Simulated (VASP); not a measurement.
# Ag (Pm-3m) in VASP: relaxation of cell and atoms with LDA

Aim: the relaxation of cell and atoms of Ag with LDA.

Everything below comes from runs of VASP 6.6.1. Logs are shortened: lines on timing, memory, paths and dates and some standing lists are left out, and cuts for length are marked.

## 1. The cell of the first run

Symmetry: Pm-3m, No. 221, cubic system. The conventional cell has a = 2.298 Å, b = 2.298 Å, c = 2.298 Å, α = 90.00°, β = 90.00°, γ = 90.00°. Within 3.0 Å of Ag (site symmetry m-3m) lie 6 Ag at 2.30 Å.

This isn't the form of Ag at room conditions, which is fcc.

## 2. Relaxation of cell and atoms, LDA, target pressure 140 GPa, at which the enthalpy is minimised

Input file INCAR:

```
SYSTEM = Ag
PREC = Accurate
ENCUT = 500
EDIFF = 1E-7
ISMEAR = -1
SIGMA = 0.08
LREAL = .FALSE.
LASPH = .TRUE.
NELM = 120
ALGO = Normal
ISIF = 3
LWAVE = .FALSE.
LCHARG = .FALSE.
IBRION = 2
NSW = 32
EDIFFG = -0.005
PSTRESS = 1400.0
GGA_COMPAT = .FALSE.
NELMIN = 4
```

Input file KPOINTS:

```
regular mesh
0
G
  17 17 17
  0 0 0
```

Input file POSCAR:

```
Ag
1.0
    2.2984643132      0.0000000000      0.0000000000
    0.0000000000      2.2984643132      0.0000000000
    0.0000000000      0.0000000000      2.2984643132
Ag
1
Direct
    0.0000000000      0.0000000000      0.0000000000
```

Potentials or basis: VASP PAW LDA potentials, release 64 (Ag).

Launch:

```console
> cat potpaw_LDA.64/Ag/POTCAR > POTCAR
> mpirun -np 1 vasp_std > vasp.out
```

OUTCAR:

```text
SYSTEM = Ag
   PREC = Accurate
   ENCUT = 500
   EDIFF = 1E-7
   ISMEAR = -1
   LREAL = .FALSE.
   LASPH = .TRUE.
   NELM = 120
   ISIF = 3
   IBRION = 2
   NSW = 32
   EDIFFG = -0.005
   PSTRESS = 1400.0
   NELMIN = 4

 ion  position               nearest neighbor table
   1  0.000  0.000  0.000-

  LATTYP: Found a simple cubic cell.
 ALAT       =     2.2984643132

  Lattice vectors:

 A1 = (   2.2984643132,   0.0000000000,   0.0000000000)
 A2 = (   0.0000000000,   2.2984643132,   0.0000000000)
 A3 = (   0.0000000000,   0.0000000000,   2.2984643132)

Analysis of symmetry for initial positions (statically):
=====================================================================
 Subroutine PRICEL returns:
 Original cell was already a primitive cell.

 Routine SETGRP: Setting up the symmetry group for a
 simple cubic supercell.

 Subroutine GETGRP returns: Found 48 space group operations
 (whereof 48 operations were pure point group operations)
 out of a pool of 48 trial point group operations.

The static configuration has the point symmetry O_h .

Analysis of symmetry for dynamics (positions and initial velocities):
=====================================================================
 Subroutine PRICEL returns:
 Original cell was already a primitive cell.

 Routine SETGRP: Setting up the symmetry group for a
 simple cubic supercell.

 Subroutine GETGRP returns: Found 48 space group operations
 (whereof 48 operations were pure point group operations)
 out of a pool of 48 trial point group operations.

The dynamic configuration has the point symmetry O_h .

 Subroutine INISYM returns: Found 48 space group operations
 (whereof 48 operations are pure point group operations),
 and found     1 'primitive' translations

----------------------------------------------------------------------------------------

                                     Primitive cell

  volume of cell :      12.1426

  direct lattice vectors                    reciprocal lattice vectors
     2.298464313  0.000000000  0.000000000     0.435073103  0.000000000  0.000000000
     0.000000000  2.298464313  0.000000000     0.000000000  0.435073103  0.000000000
     0.000000000  0.000000000  2.298464313     0.000000000  0.000000000  0.435073103

  length of vectors
     2.298464313  2.298464313  2.298464313     0.435073103  0.435073103  0.435073103

  position of ions in fractional coordinates (direct lattice)
     0.000000000  0.000000000  0.000000000

  ion indices of the primitive-cell ions
   primitive index   ion index
                 1           1

----------------------------------------------------------------------------------------

 KPOINTS: regular mesh

Automatic generation of k-mesh.
 Grid dimensions read from file:
 generate k-points for:   17   17   17

 Generating k-lattice:

  Cartesian coordinates                     Fractional coordinates (reciprocal lattice)
     0.025592535  0.000000000  0.000000000     0.058823529  0.000000000  0.000000000
     0.000000000  0.025592535  0.000000000     0.000000000  0.058823529  0.000000000
     0.000000000  0.000000000  0.025592535     0.000000000  0.000000000  0.058823529

  Length of vectors
     0.025592535  0.025592535  0.025592535

  Shift w.r.t. Gamma in fractional coordinates (k-lattice)
     0.000000000  0.000000000  0.000000000

 Subroutine IBZKPT returns following result:
 ===========================================

 Found    165 irreducible k-points:

 Following reciprocal coordinates:
            Coordinates               Weight
  0.000000  0.000000  0.000000      1.000000
  0.058824  0.000000  0.000000      6.000000
  0.117647  0.000000  0.000000      6.000000
  0.176471  0.000000  0.000000      6.000000
  0.235294  0.000000  0.000000      6.000000
  0.294118  0.000000  0.000000      6.000000
[... 16 lines left out ...]
  0.411765  0.117647  0.000000     24.000000
  0.470588  0.117647  0.000000     24.000000
 [... further k-points ...]
   k-points           NKPTS =    165   k-points in BZ     NKDIM =    165   number of bands    NBANDS=      9
   number of dos      NEDOS =    301   number of ions     NIONS =      1
   total plane-waves  NPLWV =   5832
   dimension x,y,z NGX =    18 NGY =   18 NGZ =   18
   dimension x,y,z NGXF=    36 NGYF=   36 NGZF=   36
   ions per type =               1
   NGX,Y,Z   is equivalent  to a cutoff of  13.02, 13.02, 13.02 a.u.
   NGXF,Y,Z  is equivalent  to a cutoff of  26.04, 26.04, 26.04 a.u.
 SYSTEM =  Ag
   PREC   = accura    normal or accurate (medium, high low for compatibility)
   ISTART =      0    job   : 0-new  1-cont  2-samecut
   ICHARG =      2    charge: 1-file 2-atom 10-const
   ISPIN  =      1    spin polarized calculation?
   LNONCOLLINEAR =      F non collinear calculations
   LSORBIT =      F    spin-orbit coupling
   LASPH  =      T    aspherical Exc in radial PAW
   ENCUT  =  500.0 eV  36.75 Ry    6.06 a.u.   4.19  4.19  4.19*2*pi/ulx,y,z
   NELM   =    120;   NELMIN=  4; NELMDL= -5     # of ELM steps
   EDIFF  = 0.1E-06   stopping-criterion for ELM
   LREAL  =      F    real-space projection
   EDIFFG = -.5E-02   stopping-criterion for IOM
   NSW    =     32    number of steps for IOM
   IBRION =      2    ionic relax: 0-MD 1-quasi-New 2-CG
   NFREE  =      1    steps in history (QN), initial steepest desc. (CG)
   ISIF   =      3    stress and relaxation
   ISYM   =      2    0-nonsym 1-usesym 2-fastsym
   POTIM  = 0.5000    time-step for ionic-motion
   TEBEG  =    0.0;   TEEND  =   0.0 temperature during run
   PSTRESS= 1400.0 pullay stress
   NELECT =      11.0000    total number of electrons
   NUPDOWN=      -1.0000    fix difference up-down
   EMIN   =  10.00;   EMAX   =-10.00  energy-range for DOS
   EFERMI =   0.00;   METHOD = LEGACY
   ISMEAR =    -1;   SIGMA  =   0.08  broadening in eV -4-tet -1-fermi 0-gaus
   EFERMI_NEDOS =   21; number of points for ismear=-14 and -15
   IALGO  =     38    algorithm
   IMIX   =      4    mixing-type and parameters
     AMIX     =   0.40;   BMIX     =  1.00
     AMIX_MAG =   1.60;   BMIX_MAG =  1.00
  volume/ion in A,a.u.               =      12.14        81.94
  Fermi-wavevector in a.u.,A,eV,Ry     =   1.584047  2.993414 34.139789  2.509204
  Thomas-Fermi vector in A             =   2.683724
   LORBIT       =      0    0 simple, 1 ext, 2 COOP (PROOUT), +10 PAW based schemes
   GGA     = CA    functional components
   LHFCALC =     F    Hartree Fock is set to
   AEXX    =    0.0000 exact exchange contribution
   IVDW    =     0    specifies the selected vdW correction
   LEPSILON=     F    determine dielectric tensor
   LRPA    =     F    only Hartree local field effects (RPA)
 conjugate gradient relaxation of ions
 non-spin polarized calculation
  energy-cutoff  :      500.00
  volume of cell :       12.14
 maximum number of plane-waves:       320
 NGX is ok and might be reduce to    18

--------------------------------------- Ionic step        1  -------------------------------------------

 number of electron      10.9999995 magnetization

 Free energy of the ion-electron system (eV)
  ---------------------------------------------------
  ext. energy  EPLUGINS =         0.00000000
  ---------------------------------------------------
  free energy    TOTEN  =        -1.57371040 eV

  energy without entropy =       -1.57022657  energy(sigma->0) =       -1.57196848

------------------------ aborting loop because EDIFF is reached ----------------------------------------

  FORCE on cell =-STRESS in cart. coord.  units (eV):
  Direction    XX          YY          ZZ          XY          YZ          ZX
  --------------------------------------------------------------------------------------
  -------------------------------------------------------------------------------------
  Total       10.5843170     10.5843170     10.5843170      0.0000000     -0.0000000      0.0000000
  in kB     1396.5616908   1396.5616908   1396.5616908      0.0000000     -0.0000000      0.0000000
  external PRESSURE =      -3.4383092 kB  Pullay stress =    1400.0000000 kB

 VOLUME and BASIS-vectors are now :
 -----------------------------------------------------------------------------
  energy-cutoff  :      500.00
  volume of cell :       12.14
      direct lattice vectors                 reciprocal lattice vectors
     2.298464313  0.000000000  0.000000000     0.435073103  0.000000000  0.000000000
     0.000000000  2.298464313  0.000000000     0.000000000  0.435073103  0.000000000
     0.000000000  0.000000000  2.298464313     0.000000000  0.000000000  0.435073103
[... 44 lines left out ...]
  FREE ENERGIE OF THE ION-ELECTRON SYSTEM (eV)
  ---------------------------------------------------
  free  energy   TOTEN  =        -1.5334638904 eV

  energy  without entropy=       -1.5300115077  energy(sigma->0) =       -1.53173770

  enthalpy is  TOTEN    =         9.0369460289 eV   P V=       10.5704099192

--------------------------------------- Ionic step        3  -------------------------------------------

 number of electron      10.9999995 magnetization

 Free energy of the ion-electron system (eV)
  ---------------------------------------------------
  ext. energy  EPLUGINS =         0.00000000
  ---------------------------------------------------
  free energy    TOTEN  =        -1.56863891 eV

  energy without entropy =       -1.56515913  energy(sigma->0) =       -1.56689902

 E-fermi :  14.0036     XC(G=0): -14.5669

 val. band max:       14.0029578136   @ k =   0.3529   0.3529   0.0588
 cond. band min:      14.0876081770   @ k =   0.4706   0.1765   0.0588
 fundamental gap:      0.0846503634
 Fermi energy:        14.0035913324

 k-point     1 :       0.0000    0.0000    0.0000
  band No.  band energies     occupation
      1       3.5128      2.00000
      2       4.3142      2.00000
      3       4.3142      2.00000
      4      11.3448      2.00000
      5      11.3448      2.00000
      6      11.3448      2.00000
      7      31.7781      0.00000
      8      31.7781      0.00000
      9      31.7781      0.00000

 k-point     2 :       0.0588    0.0000    0.0000
  band No.  band energies     occupation
      1       3.6307      2.00000
      2       4.3372      2.00000
      3       4.4324      2.00000
      4      11.2437      2.00000
      5      11.2437      2.00000
      6      11.3528      2.00000
      7      30.9247      0.00000
      8      31.9891      0.00000
      9      31.9891      0.00000
[... 253 lines left out ...]
 k-point    24 :       0.4706    0.1176    0.0000
  band No.  band energies     occupation
      1       5.3042      2.00000
      2       6.3682      2.00000
      3       7.5739      2.00000
      4       8.9152      2.00000
      5      11.2457      2.00000
      6      12.7647      2.00000
      7      18.8805      0.00000
      8      32.2795      0.00000
      9      36.0679      0.00000

 [... further k-points ...]
[... 5 lines left out ...]
  --------------------------------------------------------------------------------------
  -------------------------------------------------------------------------------------
  Total       10.6071594     10.6071594     10.6071594     -0.0000000     -0.0000000     -0.0000000
  in kB     1400.2457333   1400.2457333   1400.2457333     -0.0000000     -0.0000000     -0.0000000
  external PRESSURE =       0.2457333 kB  Pullay stress =    1400.0000000 kB

 VOLUME and BASIS-vectors are now :
 -----------------------------------------------------------------------------
  energy-cutoff  :      500.00
  volume of cell :       12.14
      direct lattice vectors                 reciprocal lattice vectors
     2.298097619  0.000000000  0.000000000     0.435142525 -0.000000000  0.000000000
     0.000000000  2.298097619  0.000000000    -0.000000000  0.435142525  0.000000000
    -0.000000000 -0.000000000  2.298097619    -0.000000000 -0.000000000  0.435142525

 POSITION                                       TOTAL-FORCE (eV/Angst)
 -----------------------------------------------------------------------------------
      0.00000      0.00000      0.00000         0.000000      0.000000      0.000000
 -----------------------------------------------------------------------------------
    total drift:                               -0.000000      0.000000      0.000000

  FREE ENERGIE OF THE ION-ELECTRON SYSTEM (eV)
  ---------------------------------------------------
  free  energy   TOTEN  =        -1.5686389125 eV

  energy  without entropy=       -1.5651591269  energy(sigma->0) =       -1.56689902

  enthalpy is  TOTEN    =         9.0366589664 eV   P V=       10.6052978789

 reached required accuracy - stopping structural energy minimisation
```

Run time: 22 s. Hardware: 1 thread of Intel Xeon 8481C, shared host; peak memory 0.13 GiB.

What came out:

* Free energy: -1.5686 eV
* Relaxed volume: 12.14 Å³/atom
* Relaxed cell: a = 2.298 Å, b = 2.298 Å, c = 2.298 Å, α = 90.00°, β = 90.00°, γ = 90.00°
* Space group after relaxing (to 0.1 Å): Pm-3m (No. 221)
* Energy change on relaxing (the run minimises the enthalpy): +5.1 meV/atom
* Ionic steps: 3
* Pressure after relaxing: 140.0 GPa
* Band gap on the k mesh: zero (an odd number of electrons rules out a gap without spin polarisation)

Step by step:
```tsv
step	energy change (eV)	largest force (eV/Å)	pressure (GPa)	volume (Å³)
1	0.0000	0.0000	139.66	12.14
2	0.0402	0.0000	142.29	12.10
3	0.0051	0.0000	140.02	12.14
```

Final structure:
```xyz
1
Lattice="2.2981 0.0000 0.0000 0.0000 2.2981 0.0000 0.0000 0.0000 2.2981" Properties=species:S:1:pos:R:3 pbc="T T T"
Ag    0.0000    0.0000    0.0000
```

Caveat: the cell is relaxed towards a set pressure, so the run minimises the enthalpy, not the energy.

The gap in the log of VASP goes by the Fermi energy; the results here count the filled bands.